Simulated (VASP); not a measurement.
AlInAsP3, 6 atoms in the cell. The structure is tetragonal, space group P4mm (No. 99). Conventional cell: a = 3.670 Å, b = 3.670 Å, c = 8.613 Å, α = 90.00°, β = 90.00°, γ = 90.00°. Al (site symmetry 4mm) has 1 P at 2.42 Å and 4 In at 2.83 Å within 3.2 Å. In (site symmetry 4mm) has 2 P at 2.75 to 3.54 Å and 4 Al at 2.83 Å and 4 As at 3.61 Å and 4 In at 3.67 Å within 3.7 Å. P (site symmetry 4mm) has 1 Al at 2.42 Å and 1 As at 2.55 Å and 4 P at 2.60 Å within 3.2 Å. Within 3.1 Å of P (site symmetry 4mm) lie 5 P at 2.32 to 2.60 Å. P (site symmetry 4mm) has 1 P at 2.32 Å and 4 As at 2.61 Å and 1 In at 2.75 Å within 3.1 Å. As (site symmetry 4mm) has 5 P at 2.55 to 2.61 Å within 3.4 Å. The cell was generated, and may not be a known phase.

| Quantity | Value |
| --- | --- |
| Program | VASP 6.6.1 |
| Task | single point |
| Functional | PBE |
| Potentials or basis | VASP PAW PBE potentials, release 64 (Al, In_d, P, As) |
| Cutoff | 500 eV |
| k mesh | 4 × 4 × 4 |
| Occupations | gaussian, width 0.1 eV |
| Spin | no spin polarisation |
| Dipole correction | no |
| Further INCAR settings | ALGO = Normal; EDIFF = 1e-06; NBANDS = 27 |

Potentials or basis: VASP PAW PBE potentials, release 64 (Al, In_d, P, As).

The run is started by

```sh
$ cat potpaw_PBE.64/Al/POTCAR potpaw_PBE.64/In_d/POTCAR potpaw_PBE.64/P/POTCAR potpaw_PBE.64/As/POTCAR > POTCAR
$ mpirun -np 1 vasp_std > vasp.out
```

Hardware: 1 thread of AMD EPYC 7R13 Processor (Zen 3) (shared host).

Task: How long does it take, and how much memory?

Result: It took 35 s on 1 thread of AMD EPYC 7R13 Processor (Zen 3), on a shared host, peak memory 0.21 GiB. Counts: scf iterations 13, k points 18.
